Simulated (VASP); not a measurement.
## HfTeSe: single point with r2SCAN

The system is HfTeSe, a slab with vacuum.

```xyz
3
Lattice="4.0482 0.0000 0.0000 -2.0241 3.3710 0.0000 0.0000 0.0000 31.0796" Properties=species:S:1:pos:R:3 pbc="T T T"
Hf    0.0000   -0.0035    9.1266
Se    0.0000    2.2684   10.5392
Te    2.0241    1.1061    7.3342
```

This cell differs from its parent crystal: uniaxial x strain +4.0%.

| Item | Value |
| --- | --- |
| Program | VASP 6.6.1 |
| Task | single point |
| Functional | r2SCAN |
| Potentials or basis | VASP PAW PBE potentials, release 64 (Hf_pv, Se, Te) |
| Cutoff | 520 eV |
| k mesh | 12 × 12 × 1 |
| Occupations | gaussian, width 0.01 eV |
| Spin | no spin polarisation |
| Dipole correction | yes |
| Further INCAR settings | ALGO = Normal; EDIFF = 1e-07; NBANDS = 18 |

The largest force is 0.060 eV/Å. The band gap on the k mesh is 0.44 eV, indirect (least direct gap 0.88 eV).

Forces in eV/Å, atoms in the order of the input:
```
Hf   0.000  0.001  0.024
Se   0.000 -0.005 -0.060
Te   0.000  0.004  0.036
```

Levels at points of the mesh, in eV from the valence-band top:
| k point | band 9 | band 10 | band 11 | band 12 | band 13 | band 14 |
| --- | --- | --- | --- | --- | --- | --- |
| (0.00, 0.00, 0.00) | -1.54 | -0.25 | 0.00 | 0.88 | 1.12 | 1.65 |
| (0.50, 0.00, 0.00) | -2.85 | -2.04 | -1.36 | 0.44 | 2.27 | 2.62 |
| (0.00, 0.50, 0.00) | -2.90 | -1.91 | -1.71 | 0.47 | 2.53 | 2.54 |

It took 52 min on 1 thread of AMD EPYC 7R43 64-Core Processor (Zen 3), on a shared host, peak memory 0.76 GiB.

Caveat: the cell differs from its parent crystal (uniaxial x strain +4.0%); the PAW data sets were made with another functional, which shifts forces and pressure a little; spin-orbit coupling is left out, which moves the levels of the heavy elements.
